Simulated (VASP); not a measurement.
Lu: single point with LDA

Crystal: Lu.

```xyz
4
Lattice="2.4688 0.0000 0.0000 -1.2344 2.1381 0.0000 0.0000 0.0000 7.9590" Properties=species:S:1:pos:R:3 pbc="T T T"
Lu    0.0000    0.0000    0.0000
Lu    0.0000    0.0000    3.9795
Lu    0.0000    1.4254    1.9898
Lu    1.2344    0.7127    5.9693
```

* Program: VASP 6.6.1
* Task: single point
* Functional: LDA
* Potentials or basis: VASP PAW PBE potentials, release 64 (Lu)
* Cutoff: 520 eV
* k mesh: 14 × 14 × 4
* Occupations: fermi-dirac, width 0.08 eV
* Spin: no spin polarisation

```json
{
 "Pressure": "260.0 GPa",
 "Band gap on the k mesh": "zero (bands 50 and 51 overlap by 2.73 eV)"
}
```

Stress tensor (GPa, compression positive):
```
259.66   0.00   0.00
  0.00 259.66   0.00
  0.00   0.00 260.80
```

Levels at points of the mesh, in eV from the Fermi level:
| k point | band 47 | band 48 | band 49 | band 50 | band 51 | band 52 | band 53 | band 54 |
| --- | --- | --- | --- | --- | --- | --- | --- | --- |
| (0.00, 0.00, 0.00) | -3.57 | -3.47 | 1.21 | 1.21 | 1.50 | 1.50 | 2.27 | 2.91 |
| (0.50, 0.00, 0.00) | -4.97 | -3.60 | -2.91 | -1.42 | -0.74 | 1.04 | 1.39 | 4.73 |
| (0.00, 0.00, 0.50) | -4.44 | -4.44 | 1.70 | 1.70 | 1.70 | 1.70 | 1.75 | 1.75 |
| (0.50, 0.00, 0.50) | -4.26 | -4.26 | -3.75 | -3.75 | 0.71 | 0.71 | 2.51 | 2.51 |

Wall time 4 min on 1 thread of Intel(R) Xeon(R) Platinum 8488C (Sapphire Rapids), with other jobs on the host, peak memory 0.25 GiB.

Caveat: the cell stands under pressure; the PAW data sets were made with another functional, which shifts forces and pressure a little; spin-orbit coupling is left out, which moves the levels of the heavy elements.
